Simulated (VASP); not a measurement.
Wanted: the native input for a VASP 6.6.1 run.

```
Task                   : single point
Functional             : r2SCAN
Potentials or basis    : VASP PAW PBE potentials, release 64 (Cl, Li_sv, Na_pv)
Cutoff                 : 830 eV
k mesh                 : 4 × 4 × 4
Occupations            : fermi-dirac, width 0.01 eV
Spin                   : no spin polarisation
Dipole correction      : no
Further INCAR settings : ALGO = Normal; EDIFF = 1e-06; NBANDS = 60
```

Na3Li5Cl8:

```xyz
16
Lattice="0.0000 5.3290 5.3290 5.3273 0.0000 5.3290 5.3273 5.3290 0.0000" Properties=species:S:1:pos:R:3 pbc="T T T"
Cl    2.6636    2.6645    2.5907
Cl    5.3273    5.3290    2.6645
Cl    5.3974    2.6645    5.3290
Cl    7.9909    5.2552    5.3290
Cl    2.6636    5.4028    5.3290
Cl    5.2571    7.9935    5.3290
Cl    5.3273    5.3290    7.9935
Cl    7.9909    7.9935    8.0672
Li    0.0000    0.0000    0.0000
Li    2.6636    2.6645    0.0000
Li    5.3273    2.6645    2.6645
Li    0.0000    2.6645    2.6645
Li    5.3273    5.3290    5.3290
Na    2.6636    0.0000    2.6645
Na    2.6636    5.3290    2.6645
Na    2.6636    2.6645    5.3290
```

One way to write it, as run:

POSCAR

```
Na3Li5Cl8
1.0
    0.0000000000      5.3289777765      5.3289777765
    5.3272589867      0.0000000000      5.3289777765
    5.3272589867      5.3289777765      0.0000000000
Cl Li Na
8 5 3
Direct
    0.2430773353      0.2430773353      0.2569226647
    0.2500000000      0.2500000000      0.7500000000
    0.2434144476      0.7565855524      0.2565855524
    0.2430773353      0.7569226647      0.7430773353
    0.7569226647      0.2430773353      0.2569226647
    0.7565855524      0.2434144476      0.7434144476
    0.7500000000      0.7500000000      0.2500000000
    0.7569226647      0.7569226647      0.7430773353
    0.0000000000      0.0000000000      0.0000000000
    0.0000000000      0.0000000000      0.5000000000
    0.0000000000      0.5000000000      0.5000000000
    0.5000000000      0.0000000000      0.0000000000
    0.5000000000      0.5000000000      0.5000000000
    0.0000000000      0.5000000000      0.0000000000
    0.5000000000      0.0000000000      0.5000000000
    0.5000000000      0.5000000000      0.0000000000
```

INCAR.step1

```
SYSTEM = Na3Li5Cl8
ALGO = Normal
EDIFF = 1E-5
ENCUT = 830
GGA = PE
GGA_COMPAT = .FALSE.
ISMEAR = -1
LASPH = .TRUE.
LCHARG = .FALSE.
LREAL = .FALSE.
LWAVE = .TRUE.
NBANDS = 60
NELM = 120
PREC = Accurate
SIGMA = 0.01
```

INCAR.step2

```
SYSTEM = Na3Li5Cl8
ALGO = Normal
EDIFF = 1E-6
ENCUT = 830
GGA_COMPAT = .FALSE.
ISIF = 2
ISMEAR = -1
ISTART = 1
LASPH = .TRUE.
LCHARG = .TRUE.
LELF = .TRUE.
LMIXTAU = .TRUE.
LREAL = .FALSE.
LVHAR = .TRUE.
LWAVE = .FALSE.
METAGGA = R2SCAN
NBANDS = 60
NELM = 120
PREC = Accurate
SIGMA = 0.01
```

KPOINTS

```
k-points
0
G
  4 4 4
  0 0 0
```

Potentials or basis: VASP PAW PBE potentials, release 64 (Cl, Li_sv, Na_pv).

The run is started by

```bash
$ cat potpaw_PBE.64/Cl/POTCAR potpaw_PBE.64/Li_sv/POTCAR potpaw_PBE.64/Na_pv/POTCAR > POTCAR
$ cp INCAR.step1 INCAR
$ mpirun -np 1 vasp_std > vasp.out
$ cp INCAR.step2 INCAR
$ mpirun -np 1 vasp_std > vasp.out
```

Results of the run:

```yaml
Pressure: -0.2 GPa
Largest_force: 0.013 eV/Å
Band_gap_on_the_k_mesh: 6.64 eV
```

Caveat: the PAW data sets were made with another functional, which shifts forces and pressure a little.

It took 87 min on 1 thread of Intel(R) Xeon(R) 6975P-C (Granite Rapids), with other jobs on the host, peak memory 1.1 GiB.
